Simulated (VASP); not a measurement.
# Ni (Fd-3m) in VASP: single point with PBEsol

Aim: the single point of Ni with PBEsol.

All numbers are computed with VASP 6.6.1; they aren't measurements. Logs are shortened: lines on timing, memory, paths and dates and some standing lists are left out, and cuts for length are marked.

## 1. The cell of the first run

The structure is cubic, space group Fd-3m (No. 227). The conventional cell has a = 5.007 Å, b = 5.007 Å, c = 5.007 Å, α = 90.00°, β = 90.00°, γ = 90.00°. Within 2.9 Å of Ni (site symmetry -43m) lie 4 Ni at 2.17 Å.

This isn't the form of Ni at room conditions, which is fcc.

## 2. Single point, PBEsol

Input file INCAR:

```
SYSTEM = Ni
PREC = Accurate ; ENCUT = 520
EDIFF = 1E-6 ; ISMEAR = -1
SIGMA = 0.13605693000000002 ; LREAL = .False.
LASPH = .True. ; NELM = 80
ALGO = Normal ; ISIF = 2
LWAVE = .False. ; LCHARG = .False.
GGA = PS ; NBANDS = 17
```

Input file KPOINTS:

```
regular mesh
0
Gamma
  9 9 9
  0 0 0
```

Input file POSCAR:

```
Ni
1.0
    0.0000000000      2.5035682380      2.5035682380
    2.5035682380      0.0000000000      2.5035682380
    2.5035682380      2.5035682380      0.0000000000
Ni
2
Direct
    0.0000000000      0.0000000000      0.0000000000
    0.2500000000      0.2500000000      0.2500000000
```

Potentials or basis: VASP PAW PBE potentials, release 64 (Ni).

Started as:

```bash
cat potpaw_PBE.64/Ni/POTCAR > POTCAR
mpirun -np 1 vasp_std > vasp.out
```

OUTCAR:

```text
SYSTEM = Ni
   PREC = Accurate
   ENCUT = 520
   EDIFF = 1E-6
   ISMEAR = -1
   LREAL = .False.
   LASPH = .True.
   NELM = 80
   ISIF = 2
   GGA = PS

 ion  position               nearest neighbor table
   1  0.000  0.000  0.000-   2 2.17   2 2.17   2 2.17   2 2.17
   2  0.250  0.250  0.250-   1 2.17   1 2.17   1 2.17   1 2.17

  LATTYP: Found a face centered cubic cell.
 ALAT       =     5.0071364760

  Lattice vectors:

 A1 = (   0.0000000000,   2.5035682380,   2.5035682380)
 A2 = (   2.5035682380,   0.0000000000,   2.5035682380)
 A3 = (   2.5035682380,   2.5035682380,   0.0000000000)

Analysis of symmetry for initial positions (statically):
=====================================================================
 Subroutine PRICEL returns:
 Original cell was already a primitive cell.

 Routine SETGRP: Setting up the symmetry group for a
 face centered cubic supercell.

 Subroutine GETGRP returns: Found 48 space group operations
 (whereof 24 operations were pure point group operations)
 out of a pool of 48 trial point group operations.

The static configuration has the point symmetry T_d .
 The point group associated with its full space group is O_h .

Analysis of symmetry for dynamics (positions and initial velocities):
=====================================================================
 Subroutine PRICEL returns:
 Original cell was already a primitive cell.

 Routine SETGRP: Setting up the symmetry group for a
 face centered cubic supercell.

 Subroutine GETGRP returns: Found 48 space group operations
 (whereof 24 operations were pure point group operations)
 out of a pool of 48 trial point group operations.

The dynamic configuration has the point symmetry T_d .
 The point group associated with its full space group is O_h .

 Subroutine INISYM returns: Found 48 space group operations
 (whereof 24 operations are pure point group operations),
 and found     1 'primitive' translations

----------------------------------------------------------------------------------------

                                     Primitive cell

  volume of cell :      31.3840

  direct lattice vectors                    reciprocal lattice vectors
     0.000000000  2.503568238  2.503568238    -0.199714948  0.199714948  0.199714948
     2.503568238  0.000000000  2.503568238     0.199714948 -0.199714948  0.199714948
     2.503568238  2.503568238  0.000000000     0.199714948  0.199714948 -0.199714948

  length of vectors
     3.540580157  3.540580157  3.540580157     0.345916437  0.345916437  0.345916437
[... 80 lines left out ...]
   NELM   =     80;   NELMIN=  2; NELMDL= -5     # of ELM steps
   EDIFF  = 0.1E-05   stopping-criterion for ELM
   LREAL  =      F    real-space projection
   EDIFFG = 0.1E-04   stopping-criterion for IOM
   NSW    =      0    number of steps for IOM
   IBRION =     -1    ionic relax: 0-MD 1-quasi-New 2-CG
   NFREE  =      0    steps in history (QN), initial steepest desc. (CG)
   ISIF   =      2    stress and relaxation
   ISYM   =      2    0-nonsym 1-usesym 2-fastsym
   POTIM  = 0.5000    time-step for ionic-motion
   TEBEG  =    0.0;   TEEND  =   0.0 temperature during run
   PSTRESS=    0.0 pullay stress
   NELECT =      20.0000    total number of electrons
   NUPDOWN=      -1.0000    fix difference up-down
   EMIN   =  10.00;   EMAX   =-10.00  energy-range for DOS
   EFERMI =   0.00;   METHOD = LEGACY
   ISMEAR =    -1;   SIGMA  =   0.14  broadening in eV -4-tet -1-fermi 0-gaus
   EFERMI_NEDOS =   21; number of points for ismear=-14 and -15
   IALGO  =     38    algorithm
   IMIX   =      4    mixing-type and parameters
     AMIX     =   0.40;   BMIX     =  1.00
     AMIX_MAG =   1.60;   BMIX_MAG =  1.00
  volume/ion in A,a.u.               =      15.69       105.89
  Fermi-wavevector in a.u.,A,eV,Ry     =   1.408798  2.662242 27.003644  1.984712
  Thomas-Fermi vector in A             =   2.530919
   LORBIT       =      0    0 simple, 1 ext, 2 COOP (PROOUT), +10 PAW based schemes
   GGA     = PS    functional components
   LHFCALC =     F    Hartree Fock is set to
   AEXX    =    0.0000 exact exchange contribution
   IVDW    =     0    specifies the selected vdW correction
   LEPSILON=     F    determine dielectric tensor
   LRPA    =     F    only Hartree local field effects (RPA)
 non-spin polarized calculation
  energy-cutoff  :      520.00
  volume of cell :       31.38
 maximum number of plane-waves:       869
   NGX = 13   NGY = 13   NGZ = 13

 number of electron      19.9999993 magnetization

 Free energy of the ion-electron system (eV)
  ---------------------------------------------------
  ext. energy  EPLUGINS =         0.00000000
  ---------------------------------------------------
  free energy    TOTEN  =        -9.60882899 eV

  energy without entropy =       -9.28784028  energy(sigma->0) =       -9.44833464

 E-fermi :   4.8926     XC(G=0): -11.1221

 val. band max:        4.8903406552   @ k =  -0.4444   0.3333   0.0000
 cond. band min:       4.8931806129   @ k =  -0.3333   0.3333   0.0000
 fundamental gap:      0.0028399577
 Fermi energy:         4.8926216013

 k-point     1 :       0.0000    0.0000    0.0000
  band No.  band energies     occupation
      1      -1.8152      2.00000
      2       2.1072      2.00000
      3       2.1072      2.00000
      4       2.1645      2.00000
      5       2.1645      2.00000
      6       2.1645      2.00000
[... 457 lines left out ...]
      4       2.2346      2.00000
      5       2.3533      2.00000
      6       2.9697      2.00000
[... 9 lines left out ...]
     16      14.7054      0.00000
     17      28.0246      0.00000

 [... further k-points ...]

------------------------ aborting loop because EDIFF is reached ----------------------------------------

  FORCE on cell =-STRESS in cart. coord.  units (eV):
  Direction    XX          YY          ZZ          XY          YZ          ZX
  --------------------------------------------------------------------------------------
  -------------------------------------------------------------------------------------
  Total        0.0103268      0.0103268      0.0103268      0.0000000     -0.0000000      0.0000000
  in kB        0.5271924      0.5271924      0.5271924      0.0000000     -0.0000000      0.0000000
  external PRESSURE =       0.5271924 kB  Pullay stress =       0.0000000 kB

 VOLUME and BASIS-vectors are now :
 -----------------------------------------------------------------------------
  energy-cutoff  :      520.00
  volume of cell :       31.38
      direct lattice vectors                 reciprocal lattice vectors
     0.000000000  2.503568238  2.503568238    -0.199714948  0.199714948  0.199714948
     2.503568238  0.000000000  2.503568238     0.199714948 -0.199714948  0.199714948
     2.503568238  2.503568238  0.000000000     0.199714948  0.199714948 -0.199714948

 POSITION                                       TOTAL-FORCE (eV/Angst)
 -----------------------------------------------------------------------------------
      0.00000      0.00000      0.00000         0.000000      0.000000      0.000000
      1.25178      1.25178      1.25178        -0.000000     -0.000000     -0.000000
 -----------------------------------------------------------------------------------
    total drift:                                0.000000      0.000000      0.000000

  FREE ENERGIE OF THE ION-ELECTRON SYSTEM (eV)
  ---------------------------------------------------
  free  energy   TOTEN  =        -9.6088289944 eV

  energy  without entropy=       -9.2878402827  energy(sigma->0) =       -9.44833464
```

It took 26 s on 1 thread of Intel Xeon Platinum 8259CL at 2.50GHz (Skylake/Cascade Lake), shared host; peak memory 0.16 GiB.

What came out:

```
Free energy            : -9.6088 eV
Pressure               : 0.1 GPa
Band gap on the k mesh : zero (bands 10 and 11 overlap by 0.30 eV)
```

Caveat: the PAW data sets were made with another functional, which shifts forces and pressure a little; the run has no spin polarisation. Spin polarisation is off, so any magnetic state and its effect on volume and gap are missing.
